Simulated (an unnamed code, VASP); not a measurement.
One calculation of AlN, two programs

INCAR

```
SYSTEM = AlN
PREC = Accurate
ENCUT = 520
EDIFF = 1E-6
ISMEAR = 0
SIGMA = 0.02
LREAL = .FALSE.
LASPH = .TRUE.
NELM = 120
ALGO = Normal
ISIF = 2
LWAVE = .FALSE.
LCHARG = .FALSE.
LDIPOL = .TRUE.
IDIPOL = 3
DIPOL = 0.5 0.5 0.500
GGA = PE
IVDW = 12
NBANDS = 11
GGA_COMPAT = .FALSE.
NELMDL = -8
```

The input KPOINTS:

```
Automatic mesh
0
G
  9 9 1
  0 0 0
```

The input POSCAR:

```
AlN
1.0
    3.1270000000      0.0000000000      0.0000000000
   -1.5635000000      2.7080614376      0.0000000000
    0.0000000000      0.0000000000     28.0000000000
Al N
1 1
Direct
    0.3333333333      0.6666666667      0.5153035714
    0.6666666667      0.3333333333      0.4846964286
```

Input for the unnamed code:

```yaml
crystal:
  lattice:
    - [3.127, 0.0, 0.0]
    - [-1.5635, 2.7080614376, 0.0]
    - [0.0, 0.0, 28.0]
  atoms:
    - { symbol: Al, position: [0.3333333333, 0.6666666667, 0.5153035714] }
    - { symbol: "N", position: [0.6666666667, 0.3333333333, 0.4846964286] }
  periodic: [true, true, false]
basis:
  ecutwfc: 420
kpoints:
  mp_grid: { grid: [9, 9, 1] }
hamiltonian:
  xc: pbe
  dispersion: d3bj
scf:
  occupations: { method: gaussian, width: 0.02 }
output:
  forces: true
  stress: true
  eigenvalues: true
```

Alike in both runs: task single point; functional PBE; dispersion D3(BJ); k mesh 9 × 9 × 1; occupations gaussian, width 0.02 eV; no spin polarisation.

|  | VASP | unnamed code |
| --- | --- | --- |
| version | VASP 6.6.1 | unnamed code |
| potentials or method | VASP PAW PBE potentials, release 64 (Al, N) | scalar-relativistic, plane waves, PAW |
| plane-wave cutoff (eV) | 520 | 420 |
| valence electrons in the cell | 8 | 8 |

|  | VASP | unnamed code | unnamed code less VASP |
| --- | --- | --- | --- |
| gap on the k mesh at the Fermi level (eV) | 0.22 | 0.22 | +0.004 |
| least direct gap on the mesh (eV) | 0.22 | 0.22 | +0.004 |
| rms of the force components (eV/Å) | 3.081 | 3.077 | -0.0034 |

Atom by atom the forces differ by 0.003 eV/Å (rms over components).

Time and hardware:

- unnamed code: 3.7 s of wall time on 1 thread of an Arm Neoverse V1, started by `dft run input.yaml --threads 1 --pin off --max-ram 3072MiB --backend cpu --events-out ev --progress --plain --runs-dir out`.

Each time is that of a single run on a host shared with other jobs, which can slow it. A run may also have computed things that aren't shown. The unnamed code was a development build. These times show the scale of the cost.
